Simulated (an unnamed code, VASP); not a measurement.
**OsBrCl: VASP beside the unnamed code**

Contents of INCAR:

```
ALGO     = Normal         # electronic algorithm
DIPOL    = 0.5 0.5 0.301
EDIFF    = 1E-6           # SCF threshold, eV
ENCUT    = 520            # plane-wave cutoff, eV
GGA      = PE             # functional
IDIPOL   = 3            
ISIF     = 2              # what is computed and relaxed
ISMEAR   = -1             # smearing method
LASPH    = T              # aspherical terms in the spheres
LCHARG   = F              # write CHGCAR
LDIPOL   = T            
LREAL    = F              # projectors in reciprocal space
LWAVE    = F              # write WAVECAR
NBANDS   = 18             # bands
NELM     = 100            # most SCF steps
PREC     = Accurate       # precision mode
SIGMA    = 0.02           # smearing width, eV
```

File KPOINTS:

```
k-points
0
Gamma
  12 12 1
```

The input POSCAR:

```
OsBrCl
1.0
    3.7160303844      0.0000000000      0.0000000000
   -1.8580151922      3.2181767141      0.0000000000
    0.0000000000      0.0000000000     29.9062340536
Os Cl Br
1 1 1
Direct
    0.0000000000      0.0000000000      0.3016662236
    0.3333333333      0.6666666667      0.3418530660
    0.6666666667      0.3333333333      0.2593025084
```

Input for the unnamed code:

```yaml
crystal:
  lattice:
    - [3.7160303844, 0.0, 0.0]
    - [-1.8580151922, 3.2181767141, 0.0]
    - [0.0, 0.0, 29.9062340536]
  atoms:
    - { symbol: Os, position: [0.0, 0.0, 0.3016662236] }
    - { symbol: Cl, position: [0.3333333333, 0.6666666667, 0.341853066] }
    - { symbol: Br, position: [0.6666666667, 0.3333333333, 0.2593025084] }
  periodic: [true, true, false]
kpoints:
  mp_grid: { grid: [12, 12, 1] }
  band_path:
    path:
      - [0, 0, 0]
      - [0.5, 0, 0]
      - [0.3333333333333, 0.3333333333333, 0]
      - [0, 0, 0]
    npoints: 10
hamiltonian:
  xc: pbe
scf:
  occupations: { method: fermi_dirac, width: 0.02 }
  n_extra_bands: 4
output:
  forces: true
  stress: true
  eigenvalues: true
  write_density: true
  write_potential: true
  elf: true
  volumetric_format: npy
```

Alike in both runs: task single point; functional PBE; k mesh 12 × 12 × 1; occupations fermi-dirac, width 0.02 eV; no spin polarisation.

```csv
,VASP,unnamed code
version,VASP 6.6.1,unnamed code
potentials or method,"VASP PAW PBE potentials, release 64 (Os, Cl, Br)","plane waves, PAW"
plane-wave cutoff (eV),520,420
valence electrons in the cell,22,30
```

The unnamed code gave:

```
gap on the k mesh at the Fermi level (eV) : 1.29
rms of the force components (eV/Å)        : 0.037
```

Question: What did VASP give for the same quantities?

Answer: gap on the k mesh at the Fermi level (eV): 1.29; rms of the force components (eV/Å): 0.025.

Atom by atom the forces differ by 0.024 eV/Å (rms over components). VASP's potentials hold 22 valence electrons a cell and the unnamed code's 30, so a difference there can come from the potentials and not from the codes. The unnamed code's warnings: xc potential rough in thin density.

Spin-orbit coupling is off throughout.

Cost of the runs:

|  | VASP | unnamed code |
| --- | --- | --- |
| wall time | not given | 13 s |
| run on | 1 core | 4 threads |
| processor | Intel Xeon 6975P-C (Granite Rapids) | Arm Neoverse N1 |
| launch command | `mpirun -np 1 vasp_std > vasp.out` | `dft run input.yaml --threads 4 --pin off --max-ram 5529MiB --backend cpu --events-out ev --progress --plain --runs-dir out` |

Each time is that of a single run on a shared host, so it is rough. A run may also have computed things that aren't shown. The unnamed code was a development build.
